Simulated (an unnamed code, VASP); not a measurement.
# One calculation of CaMg2As6, two programs

Contents of INCAR:

```
  ALGO = Normal
  EDIFF = 1E-6
  ENCUT = 520
  GGA = PE
  ISIF = 2
  ISMEAR = 0
  LASPH = T
  LCHARG = F
  LREAL = F
  LWAVE = F
  NBANDS = 32
  NELM = 80
  PREC = Accurate
  SIGMA = 0.1
```

The input KPOINTS:

```
k-points
0
Gamma
  4 4 4
```

POSCAR

```
CaMg2As6
1.0
    0.0000000000      4.4979986700      4.4979986700
    4.4979986700      0.0000000000      4.4979986700
    4.4979986700      4.4979986700      0.0000000000
Ca Mg As
1 2 6
Direct
    0.0000000000      0.0000000000      0.0000000000
    0.7500000000      0.7500000000      0.7500000000
    0.2500000000      0.2500000000      0.2500000000
    0.7576363100      0.2423636900      0.7576363100
    0.2423636900      0.2423636900      0.7576363100
    0.7576363100      0.7576363100      0.2423636900
    0.2423636900      0.7576363100      0.2423636900
    0.2423636900      0.7576363100      0.7576363100
    0.7576363100      0.2423636900      0.2423636900
```

Input for the unnamed code:

```yaml
crystal:
  lattice:
    - [0.0, 4.49799867, 4.49799867]
    - [4.49799867, 0.0, 4.49799867]
    - [4.49799867, 4.49799867, 0.0]
  atoms:
    - { symbol: Ca, position: [0.0, 0.0, 0.0] }
    - { symbol: Mg, position: [0.75, 0.75, 0.75] }
    - { symbol: Mg, position: [0.25, 0.25, 0.25] }
    - { symbol: As, position: [0.75763631, 0.24236369, 0.75763631] }
    - { symbol: As, position: [0.24236369, 0.24236369, 0.75763631] }
    - { symbol: As, position: [0.75763631, 0.75763631, 0.24236369] }
    - { symbol: As, position: [0.24236369, 0.75763631, 0.24236369] }
    - { symbol: As, position: [0.24236369, 0.75763631, 0.75763631] }
    - { symbol: As, position: [0.75763631, 0.24236369, 0.24236369] }
basis:
  ecutwfc: 420
kpoints:
  mp_grid: { grid: [4, 4, 4] }
hamiltonian:
  xc: pbe
scf:
  occupations: { method: gaussian, width: 0.1 }
  lower_state_search: "off"
output:
  forces: true
  stress: true
  eigenvalues: true
```

Change from the starting cell: species swapped into the K2MoCl6 type (Fm-3m, No. 225).

Alike in both runs: task single point; functional PBE; k mesh 4 × 4 × 4; occupations gaussian, width 0.1 eV; no spin polarisation.

|  | VASP | unnamed code |
| --- | --- | --- |
| version | VASP 6.6.1 | unnamed code |
| potentials or method | VASP PAW PBE potentials, release 64 (Ca_sv, Mg, As) | scalar-relativistic, plane waves, PAW |
| plane-wave cutoff (eV) | 520 | 420 |
| valence electrons in the cell | 44 | 120 |

```tsv
	VASP	unnamed code	unnamed code less VASP
gap on the k mesh at the Fermi level (eV)	none	none	-
pressure (GPa)	19.0	18.7	-0.30
rms of the force components (eV/Å)	3.193	3.158	-0.0357
```

Atom by atom the forces differ by 0.036 eV/Å (rms over components). A gap of «none» marks a metal or a gap that the smearing closes. VASP's potentials hold 44 valence electrons a cell and the unnamed code's 120, so a difference there can come from the potentials and not from the codes.

Time and hardware:

- unnamed code: 7.3 s of wall time on 1 thread of an Arm Neoverse V1, started by `dft run input.yaml --threads 1 --pin off --max-ram 2048MiB --backend cpu --events-out ev --progress --plain --runs-dir out`.

Each run was timed once on a host shared with other jobs, which can slow it. A time includes anything else that the run computed. The unnamed code was a development build. These times show the scale of the cost.
